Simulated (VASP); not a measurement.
A run of VASP 6.6.1 is set up as follows.

The input INCAR:

```
SYSTEM = AgS
PREC     = Accurate       ! precision mode
ENCUT    = 500            ! plane-wave cutoff, eV
EDIFF    = 1E-6           ! SCF threshold, eV
ISMEAR   = -1             ! smearing method
SIGMA    = 0.1            ! smearing width, eV
LREAL    = .False.        ! projectors in reciprocal space
LASPH    = .True.         ! aspherical terms in the spheres
NELM     = 120            ! most SCF steps
ALGO     = Normal         ! electronic algorithm
ISIF     = 2              ! what is computed and relaxed
LWAVE    = .False.        ! write WAVECAR
LCHARG   = .False.        ! write CHGCAR
GGA      = PS             ! functional
NBANDS   = 16             ! bands
GGA_COMPAT= .False.
```

The input KPOINTS:

```
Automatic mesh
0
Gamma
  6 6 6
  0 0 0
```

File POSCAR:

```
AgS
1.0
    0.0000000000      2.7146330000      2.7146330000
    2.7146330000      0.0000000000      2.7146330000
    2.7146330000      2.7146330000      0.0000000000
Ag S
1 1
Direct
    0.0000000000      0.0000000000      0.0000000000
    0.2500000000      0.2500000000      0.2500000000
```

Potentials or basis: VASP PAW PBE potentials, release 64 (Ag, S).

The run is started by

```bash
$ cat potpaw_PBE.64/Ag/POTCAR potpaw_PBE.64/S/POTCAR > POTCAR
$ mpirun -np 1 vasp_std > vasp.out
```

(1) What does it give for the pressure?

(2) Predict the band gap on the k mesh.

Results:

(1) 7.5 GPa.

(2) zero (an odd number of electrons rules out a gap without spin polarisation).

Caveat: the cell stands under pressure; the PAW data sets were made with another functional, which shifts forces and pressure a little; an odd number of electrons without spin polarisation forces a metal; a magnetic or distorted state may lie lower.

The PBEsol single point behind this (2 atoms in its input) took 8.4 s of wall time on one MPI rank of Intel Xeon (Emerald Rapids). The host was shared with other jobs, which can slow a run.
